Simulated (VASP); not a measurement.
# B3As5 (F-43m) in VASP: single point with PBE

Aim: the single point of B3As5 with PBE.

All numbers are computed with VASP 6.6.1; they aren't measurements. Logs are shortened: lines on timing, memory, paths and dates and some standing lists are left out, and cuts for length are marked.

## 1. The cell of the first run

The structure is cubic, space group F-43m (No. 216). Conventional cell: a = 9.062 Å, b = 9.062 Å, c = 9.062 Å, α = 90.00°, β = 90.00°, γ = 90.00°. Within 2.6 Å of B (site symmetry -43m) lie 4 As at 1.95 Å. B (site symmetry -43m) has 16 As at 3.76 to 3.92 Å and 10 B at 3.92 to 4.53 Å within 4.9 Å. B (site symmetry -43m) has 4 As at 1.97 Å within 2.6 Å. Within 2.6 Å of As (site symmetry 3m) lie 2 B at 1.95 to 1.97 Å. As (site symmetry -43m) has 12 As at 3.76 Å and 14 B at 3.92 to 4.53 Å within 4.9 Å.

The cell was generated, and may not be a known phase.

## 2. Single point, PBE

The input, INCAR:

```
ALGO     = Normal         # electronic algorithm
EDIFF    = 1E-6           # SCF threshold, eV
ENCUT    = 500            # plane-wave cutoff, eV
GGA      = PE             # functional
GGA_COMPAT= False        
ISIF     = 2              # what is computed and relaxed
ISMEAR   = 0              # smearing method
LASPH    = True           # aspherical terms in the spheres
LCHARG   = False          # write CHGCAR
LREAL    = False          # projectors in reciprocal space
LWAVE    = False          # write WAVECAR
NBANDS   = 27             # bands
NELM     = 120            # most SCF steps
PREC     = Accurate       # precision mode
SIGMA    = 0.2            # smearing width, eV
```

The input, KPOINTS:

```
k-points
0
Gamma
  4 4 4
```

The input, POSCAR:

```
B3As5
1.0
    0.0000000000      4.5311799055      4.5311799055
    4.5311799055      0.0000000000      4.5311799055
    4.5311799055      4.5311799055      0.0000000000
B As
3 5
Direct
    0.7500000000      0.7500000000      0.7500000000
    0.2500000000      0.2500000000      0.2500000000
    0.0000000000      0.0000000000      0.0000000000
    0.8744579137      0.8744579137      0.8744579137
    0.8744579137      0.8744579137      0.3766262588
    0.8744579137      0.3766262588      0.8744579137
    0.3766262588      0.8744579137      0.8744579137
    0.5000000000      0.5000000000      0.5000000000
```

Potentials or basis: VASP PAW PBE potentials, release 64 (B, As).

The run is started by

```
$ cat potpaw_PBE.64/B/POTCAR potpaw_PBE.64/As/POTCAR > POTCAR
$ mpirun -np 1 vasp_std > vasp.out
```

OUTCAR:

```text
EDIFF = 1E-6
   ENCUT = 500
   GGA = PE
   ISIF = 2
   ISMEAR = 0
   LASPH = True
   LREAL = False
   NELM = 120
   PREC = Accurate

 ion  position               nearest neighbor table
   1  0.750  0.750  0.750-   4 1.95   5 1.95   6 1.95   7 1.95
   2  0.250  0.250  0.250-
   3  0.000  0.000  0.000-   5 1.97   6 1.97   7 1.97   4 1.97
   4  0.874  0.874  0.874-   1 1.95   3 1.97
   5  0.874  0.874  0.377-   1 1.95   3 1.97
   6  0.874  0.377  0.874-   1 1.95   3 1.97
   7  0.377  0.874  0.874-   1 1.95   3 1.97
   8  0.500  0.500  0.500-

  LATTYP: Found a face centered cubic cell.
 ALAT       =     9.0623598110

  Lattice vectors:

 A1 = (   0.0000000000,   4.5311799055,   4.5311799055)
 A2 = (   4.5311799055,   0.0000000000,   4.5311799055)
 A3 = (   4.5311799055,   4.5311799055,   0.0000000000)

Analysis of symmetry for initial positions (statically):
=====================================================================
 Subroutine PRICEL returns:
 Original cell was already a primitive cell.

 Routine SETGRP: Setting up the symmetry group for a
 face centered cubic supercell.

 Subroutine GETGRP returns: Found 24 space group operations
 (whereof 24 operations were pure point group operations)
 out of a pool of 48 trial point group operations.

The static configuration has the point symmetry T_d .

Analysis of symmetry for dynamics (positions and initial velocities):
=====================================================================
 Subroutine PRICEL returns:
 Original cell was already a primitive cell.

 Routine SETGRP: Setting up the symmetry group for a
 face centered cubic supercell.

 Subroutine GETGRP returns: Found 24 space group operations
 (whereof 24 operations were pure point group operations)
 out of a pool of 48 trial point group operations.

The dynamic configuration has the point symmetry T_d .

 Subroutine INISYM returns: Found 24 space group operations
 (whereof 24 operations are pure point group operations),
 and found     1 'primitive' translations

----------------------------------------------------------------------------------------

                                     Primitive cell

  volume of cell :     186.0647

  direct lattice vectors                    reciprocal lattice vectors
     0.000000000  4.531179906  4.531179906    -0.110346535  0.110346535  0.110346535
[... 78 lines left out ...]
   LASPH  =      T    aspherical Exc in radial PAW
   ENCUT  =  500.0 eV  36.75 Ry    6.06 a.u.  11.68 11.68 11.68*2*pi/ulx,y,z
   NELM   =    120;   NELMIN=  2; NELMDL= -5     # of ELM steps
   EDIFF  = 0.1E-05   stopping-criterion for ELM
   LREAL  =      F    real-space projection
[... 7 lines left out ...]
   TEBEG  =    0.0;   TEEND  =   0.0 temperature during run
   PSTRESS=    0.0 pullay stress
   NELECT =      34.0000    total number of electrons
   NUPDOWN=      -1.0000    fix difference up-down
   EMIN   =  10.00;   EMAX   =-10.00  energy-range for DOS
   EFERMI =   0.00;   METHOD = LEGACY
   ISMEAR =     0;   SIGMA  =   0.20  broadening in eV -4-tet -1-fermi 0-gaus
   EFERMI_NEDOS =   21; number of points for ismear=-14 and -15
   IALGO  =     38    algorithm
   IMIX   =      4    mixing-type and parameters
     AMIX     =   0.40;   BMIX     =  1.00
     AMIX_MAG =   1.60;   BMIX_MAG =  1.00
  volume/ion in A,a.u.               =      23.26       156.95
  Fermi-wavevector in a.u.,A,eV,Ry     =   0.928995  1.755545 11.742248  0.863031
  Thomas-Fermi vector in A             =   2.055230
   LORBIT       =      0    0 simple, 1 ext, 2 COOP (PROOUT), +10 PAW based schemes
   GGA     = PE    functional components
   LHFCALC =     F    Hartree Fock is set to
   AEXX    =    0.0000 exact exchange contribution
   IVDW    =     0    specifies the selected vdW correction
   LEPSILON=     F    determine dielectric tensor
   LRPA    =     F    only Hartree local field effects (RPA)
 non-spin polarized calculation
 Gauss-broadening in eV      SIGMA  =   0.20
  energy-cutoff  :      500.00
  volume of cell :      186.06
 maximum number of plane-waves:      4766
 NGX is ok and might be reduce to    48

 number of electron      33.9999999 magnetization

 Free energy of the ion-electron system (eV)
  ---------------------------------------------------
  ext. energy  EPLUGINS =         0.00000000
  ---------------------------------------------------
  free energy    TOTEN  =       -29.39506326 eV

  energy without entropy =      -29.25157483  energy(sigma->0) =      -29.32331904

 E-fermi :   2.3613     XC(G=0):  -8.7664

 val. band max:        2.2948966482   @ k =   0.5000   0.2500   0.0000
 cond. band min:       2.3785886099   @ k =   0.2500   0.0000   0.0000
 fundamental gap:      0.0836919617
 Fermi energy:         2.3613339512

 k-point     1 :       0.0000    0.0000    0.0000
  band No.  band energies     occupation
      1     -12.0061      2.00000
      2      -8.5508      2.00000
      3      -8.5508      2.00000
      4      -8.5508      2.00000
      5      -8.1687      2.00000
      6      -7.3280      2.00000
[... 229 lines left out ...]
     26       5.8403      0.00000
     27       6.8032      0.00000

------------------------ aborting loop because EDIFF is reached ----------------------------------------

  FORCE on cell =-STRESS in cart. coord.  units (eV):
  Direction    XX          YY          ZZ          XY          YZ          ZX
  --------------------------------------------------------------------------------------
  -------------------------------------------------------------------------------------
  Total        0.7450739      0.7450739      0.7450739      0.0000000     -0.0000000      0.0000000
  in kB        6.4157289      6.4157289      6.4157289      0.0000000     -0.0000000      0.0000000
  external PRESSURE =       6.4157289 kB  Pullay stress =       0.0000000 kB

 VOLUME and BASIS-vectors are now :
 -----------------------------------------------------------------------------
  energy-cutoff  :      500.00
  volume of cell :      186.06
      direct lattice vectors                 reciprocal lattice vectors
     0.000000000  4.531179906  4.531179906    -0.110346535  0.110346535  0.110346535
     4.531179906  0.000000000  4.531179906     0.110346535 -0.110346535  0.110346535
     4.531179906  4.531179906  0.000000000     0.110346535  0.110346535 -0.110346535

 POSITION                                       TOTAL-FORCE (eV/Angst)
 -----------------------------------------------------------------------------------
      6.79677      6.79677      6.79677        -0.000000      0.000000      0.000000
      2.26559      2.26559      2.26559        -0.000000      0.000000      0.000000
      0.00000      0.00000      0.00000        -0.000000     -0.000000      0.000000
      7.92465      7.92465      7.92465         0.012395      0.012395      0.012395
      5.66889      5.66889      7.92465        -0.012395     -0.012395      0.012395
      5.66889      7.92465      5.66889        -0.012395      0.012395     -0.012395
      7.92465      5.66889      5.66889         0.012395     -0.012395     -0.012395
      4.53118      4.53118      4.53118        -0.000000     -0.000000      0.000000
 -----------------------------------------------------------------------------------
    total drift:                               -0.000000     -0.000000     -0.000000

  FREE ENERGIE OF THE ION-ELECTRON SYSTEM (eV)
  ---------------------------------------------------
  free  energy   TOTEN  =       -29.3950632599 eV

  energy  without entropy=      -29.2515748293  energy(sigma->0) =      -29.32331904
```

Run time: 65 s. Hardware: 1 thread of Intel Xeon 8481C, shared host; peak memory 0.33 GiB.

Results:

```yaml
Free_energy: -29.3951 eV
Pressure: 0.6 GPa
Largest_force: 0.021 eV/Å
Band_gap_on_the_k_mesh: zero (bands 17 and 18 overlap by 0.87 eV)
```

Forces on the atoms (eV/Å):
```
B    0.000  0.000  0.000
B    0.000  0.000  0.000
B    0.000  0.000  0.000
As   0.012  0.012  0.012
As  -0.012 -0.012  0.012
As  -0.012  0.012 -0.012
As   0.012 -0.012 -0.012
As   0.000  0.000  0.000
```

Levels at points of the mesh, in eV from the Fermi level:
| k point | band 14 | band 15 | band 16 | band 17 | band 18 | band 19 | band 20 | band 21 |
| --- | --- | --- | --- | --- | --- | --- | --- | --- |
| (0.00, 0.00, 0.00) | -1.20 | -1.20 | -0.41 | -0.41 | -0.41 | 0.35 | 1.84 | 1.84 |
| (0.50, 0.00, 0.00) | -1.72 | -1.72 | -0.87 | 0.46 | 0.46 | 0.91 | 0.91 | 0.95 |
| (0.50, 0.50, 0.00) | -1.81 | -0.74 | -0.74 | -0.42 | 0.14 | 0.14 | 0.48 | 1.00 |

The gap in the log of VASP goes by the Fermi energy; the results here count the filled bands.